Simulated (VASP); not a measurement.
Fe:

```
Fe
1.0
     4.05246    0.00000    0.00000
    -2.02623    3.50953    0.00000
     0.00000    0.00000    2.48416
Fe
3
Direct
  0.00000 0.00000 0.00000
  0.33333 0.66667 0.50000
  0.66667 0.33333 0.50000
```

This isn't the form of Fe at room conditions, which is bcc.

| Property | Result |
| --- | --- |
| Program | VASP 6.6.1 |
| Task | relaxation of cell and atoms |
| Functional | PBE |
| Potentials or basis | VASP PAW PBE potentials, release 64 (Fe) |
| Cutoff | 600 eV |
| k mesh | 9 × 9 × 13 |
| Occupations | fermi-dirac, width 0.1 eV |
| Spin | no spin polarisation |

At the start: pressure -25.4 GPa; volume 11.78 Å³/atom.

Task: How do energy, volume and symmetry change on relaxing?

Result: Over 9 steps the energy falls by 130.3 meV/atom and the volume is 10.39 Å³/atom (-11.7 %); space group P6/mmm (No. 191, to 0.1 Å) before and after.

Step by step:
```csv
step,energy change (eV),largest force (eV/Å),pressure (GPa),volume (Å³)
1,0.0000,0.0000,-25.39,35.33
2,0.3865,0.0000,62.78,26.61
3,-0.3876,0.0000,-0.82,31.28
4,-0.3882,0.0000,-0.15,31.18
5,-0.3883,0.0000,0.59,31.10
6,-0.3909,0.0000,0.35,31.15
7,-0.3910,0.0000,0.38,31.14
8,-0.3909,0.0000,-0.43,31.24
9,-0.3910,0.0000,0.02,31.18
```

Final structure:
```xyz
3
Lattice="3.8548 0.0000 0.0000 -1.9274 3.3384 0.0000 0.0000 0.0000 2.4230" Properties=species:S:1:pos:R:3 pbc="T T T"
Fe    0.0000    0.0000    0.0000
Fe    0.0000    2.2256    1.2115
Fe    1.9274    1.1128    1.2115
```

Caveat: the run has no spin polarisation.

Cost: the PBE cell relaxation behind this (3 atoms in its input) took 2 min on one MPI rank of Intel Xeon 6975P-C (Granite Rapids). Launch command: `mpirun -np 1 vasp_std > vasp.out`. The host was shared, so the time is rough.
